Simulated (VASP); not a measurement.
Input of a VASP 6.6.1 run:

The input INCAR:

```
SYSTEM = ScH3
ALGO = Normal ; EDIFF = 1E-7
EDIFFG = -0.001 ; ENCUT = 600
GGA = PE ; IBRION = 2
ISIF = 3 ; ISMEAR = 0
LASPH = .TRUE. ; LCHARG = .FALSE.
LREAL = .FALSE. ; LWAVE = .FALSE.
NELM = 100 ; NSW = 80
PREC = Accurate ; SIGMA = 0.1
```

The input KPOINTS:

```
k-points
0
G
  12 12 6
  0 0 0
```

File POSCAR:

```
ScH3
1.0
    3.3605515592      0.0000000000      0.0000000000
   -1.6802757796      2.9103230210      0.0000000000
    0.0000000000      0.0000000000      6.0975144777
Sc H
2 6
Direct
    0.3333333333      0.6666666667      0.2500000000
    0.6666666667      0.3333333333      0.7500000000
    0.0000000000      0.0000000000      0.2500000000
    0.3333333333      0.6666666667      0.5925233060
    0.3333333333      0.6666666667      0.9074766940
    0.0000000000      0.0000000000      0.7500000000
    0.6666666667      0.3333333333      0.4074766940
    0.6666666667      0.3333333333      0.0925233060
```

Potentials or basis: VASP PAW PBE potentials, release 64 (Sc_sv, H).

Command:

```sh
$ cat potpaw_PBE.64/Sc_sv/POTCAR potpaw_PBE.64/H/POTCAR > POTCAR
$ mpirun -np 1 vasp_std > vasp.out
```

Q: Predict the space group after relaxing (to 0.1 Å).

A: P6_3/mmc (No. 194).

Q: What does it give for the band gap on the k mesh?

A: Zero (bands 14 and 15 overlap by 1.69 eV).

Q: Estimate the relaxed cell.

A: a = 3.364 Å, b = 3.364 Å, c = 6.102 Å, α = 90.00°, β = 90.00°, γ = 120.00°.

Q: Predict the relaxed volume.

A: 7.48 Å³/atom.

Final structure:
```
Sc H
1.0
     3.36430    0.00000    0.00000
    -1.68215    2.91357    0.00000
     0.00000    0.00000    6.10167
Sc H
2 6
Direct
  0.33333 0.66667 0.25000
  0.66667 0.33333 0.75000
  0.00000 0.00000 0.25000
  0.33333 0.66667 0.59251
  0.33333 0.66667 0.90749
  0.00000 0.00000 0.75000
  0.66667 0.33333 0.40749
  0.66667 0.33333 0.09251
```

Run time: the PBE cell relaxation behind this (8 atoms in its input) needed 93 s (wall time) on one MPI rank of Intel Xeon 6975P-C (Granite Rapids). The host was shared with other jobs, which can slow a run.
